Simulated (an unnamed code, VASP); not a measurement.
**One calculation of ZnS, two programs**

```xyz
4
Lattice="3.7008 0.0000 0.0000 -1.8504 3.2050 0.0000 0.0000 0.0000 6.0811" Properties=species:S:1:pos:R:3 pbc="T T T"
Zn    0.0000    2.1367    0.0041
Zn    1.8504    1.0683    3.0447
S     0.0000    2.1367    2.2763
S     1.8504    1.0683    5.3168
```

Alike in both runs: task single point; functional LDA; k mesh 9 × 9 × 4; no spin polarisation.

|  | VASP | unnamed code |
| --- | --- | --- |
| version | VASP 6.6.1 | unnamed code |
| potentials or method | VASP PAW LDA potentials, release 64 (Zn, S) | scalar-relativistic, plane waves, PAW |
| plane-wave cutoff (eV) | 500 | 420 |
| occupations | gaussian, width 0.01 eV | fixed |
| valence electrons in the cell | 36 | 36 |

The unnamed code gave:

- gap on the k mesh at the Fermi level (eV): 2.33
- least direct gap on the mesh (eV): 2.33

Question: What did VASP give for the same quantities?

Answer: gap on the k mesh at the Fermi level (eV): 2.37; least direct gap on the mesh (eV): 2.37.

The unnamed code warns that its potentials were made for another functional, while VASP's fit it. LDA's correlation is that of Perdew and Zunger in VASP and of Perdew and Wang (1992) in the unnamed code.

Time and hardware:

- unnamed code: 4.1 s of wall time on 4 threads of an Intel Xeon Platinum 8375C (Ice Lake), started by `dft run input.yaml --threads 4 --pin off --max-ram 10240MiB --backend cpu --events-out ev --progress --plain --runs-dir out`.

Each time is that of a single run on a host shared with other jobs, which can slow it. A run may also have computed things that aren't shown. The unnamed code was a development build. These times show the scale of the cost.
